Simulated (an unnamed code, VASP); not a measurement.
# Cu: VASP beside the unnamed code

File POSCAR:

```
Cu
1.0
   -1.4427933200      1.4427933200      1.3760814500
    1.4427933200     -1.4427933200      1.3760814500
    1.4427933200      1.4427933200     -1.3760814500
Cu
1
Direct
    0.0000000000      0.0000000000      0.0000000000
```

INCAR.step1

```
SYSTEM = Cu
ALGO     = Normal         ! electronic algorithm
EDIFF    = 1E-4           ! SCF threshold, eV
ENCUT    = 520            ! plane-wave cutoff, eV
GGA      = PE             ! functional
ISMEAR   = 0              ! smearing method
LASPH    = .TRUE.         ! aspherical terms in the spheres
LCHARG   = .FALSE.        ! write CHGCAR
LREAL    = .FALSE.        ! projectors in reciprocal space
LWAVE    = .TRUE.         ! write WAVECAR
NBANDS   = 12             ! bands
NELM     = 60             ! most SCF steps
PREC     = Accurate       ! precision mode
SIGMA    = 0.05           ! smearing width, eV
```

Contents of INCAR.step2:

```
SYSTEM = Cu
ALGO     = Normal         ! electronic algorithm
EDIFF    = 1E-6           ! SCF threshold, eV
ENCUT    = 520            ! plane-wave cutoff, eV
ISIF     = 2              ! what is computed and relaxed
ISMEAR   = 0              ! smearing method
ISTART   = 1            
LASPH    = .TRUE.         ! aspherical terms in the spheres
LCHARG   = .FALSE.        ! write CHGCAR
LMIXTAU  = .TRUE.       
LREAL    = .FALSE.        ! projectors in reciprocal space
LWAVE    = .FALSE.        ! write WAVECAR
METAGGA  = R2SCAN         ! meta-GGA
NBANDS   = 12             ! bands
NELM     = 60             ! most SCF steps
PREC     = Accurate       ! precision mode
SIGMA    = 0.05           ! smearing width, eV
```

Contents of KPOINTS:

```
k-points
0
G
  20 20 20
  0 0 0
```

Input for the unnamed code:

```yaml
crystal:
  lattice:
    - [-1.44279332, 1.44279332, 1.37608145]
    - [1.44279332, -1.44279332, 1.37608145]
    - [1.44279332, 1.44279332, -1.37608145]
  atoms:
    - { symbol: Cu, position: [0.0, 0.0, 0.0] }
basis:
  ecutwfc: 500
kpoints:
  mp_grid: { grid: [20, 20, 20] }
hamiltonian:
  xc: r2scan
scf:
  occupations: { method: gaussian, width: 0.05 }
output:
  forces: true
  stress: true
  eigenvalues: true
```

Alike in both runs: task single point; functional r2SCAN; k mesh 20 × 20 × 20; occupations gaussian, width 0.05 eV; no spin polarisation.

|  | VASP | unnamed code |
| --- | --- | --- |
| version | VASP 6.6.1 | unnamed code |
| potentials or method | VASP PAW PBE potentials, release 64 (Cu) | scalar-relativistic, plane waves, PAW |
| plane-wave cutoff (eV) | 520 | 500 |
| valence electrons in the cell | 11 | 19 |

```csv
,VASP,unnamed code,unnamed code less VASP
gap on the k mesh at the Fermi level (eV),none,none,-
pressure (GPa),1.0,0.3,-0.68
"traceless stress, the component that is largest in VASP (GPa)",-0.29,-0.26,+0.036
```

VASP's potentials were made for PBE, not for r2SCAN. A gap of «none» marks a metal or a gap that the smearing closes. VASP's potentials hold 11 valence electrons a cell and the unnamed code's 19, so a difference there can come from the potentials and not from the codes.

Cost of the runs:

|  | VASP | unnamed code |
| --- | --- | --- |
| wall time | not given | 4.2 s |
| run on | 1 core | 1 thread |
| processor | Intel Xeon Platinum 8259CL (Skylake/Cascade Lake) | AMD EPYC 9R45 (Zen 5) |
| launch command | `mpirun -np 1 vasp_std > vasp.out` | `dft run input.yaml --threads 1 --pin off --max-ram 2560MiB --backend cpu --events-out ev --progress --plain --runs-dir out` |

Each time is that of a single run on a shared host, so it is rough. A run may also have computed things that aren't shown. The unnamed code was a development build. These times show the scale of the cost.
